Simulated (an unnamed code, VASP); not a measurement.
**One calculation of Ru, two programs**

```
Ru
1.0
     2.64810    0.00000    0.00000
    -1.32405    3.52805    0.00000
     0.00000    0.00000   26.24346
Ru
2
Cartesian
  1.3240 0.9244 6.8916
  0.0000 2.6037 8.1084
```

Alike in both runs: functional PBE; k mesh 22 × 22 × 1; occupations gaussian, width 0.1 eV; no spin polarisation.

The unnamed code relaxed the structure, and its values are those at the end. VASP's run is a single point on that final structure, the one shown.

```csv
,VASP,unnamed code
version,VASP 6.6.1,unnamed code
potentials or method,"VASP PAW PBE potentials, release 64 (Ru_sv)","scalar-relativistic, plane waves, PAW"
plane-wave cutoff (eV),420,420
valence electrons in the cell,32,32
```

|  | VASP | unnamed code | unnamed code less VASP |
| --- | --- | --- | --- |
| gap on the k mesh at the Fermi level (eV) | none | none | - |
| rms of the force components (eV/Å) | 0.010 | 0.005 | -0.0051 |

A gap of «none» marks a metal or a gap that the smearing closes.

Run times:

|  | unnamed code | VASP |
| --- | --- | --- |
| wall time | 61 s | not given |
| run on | 4 threads | 1 core |
| processor | Intel Xeon at 2.5 GHz (Skylake/Cascade Lake) | Intel Xeon Platinum 8259CL (Skylake/Cascade Lake) |
| launch command | `dft run input.yaml --threads 4 --pin off --max-ram 8192MiB --backend cpu --events-out ev --progress --plain --runs-dir out` | `mpirun -np 1 vasp_std > vasp.out` |

Each run was timed once on a shared host, so it is rough. The unnamed code's time covers its whole relaxation, of 2 steps. The unnamed code was a development build. These times show the scale of the cost.
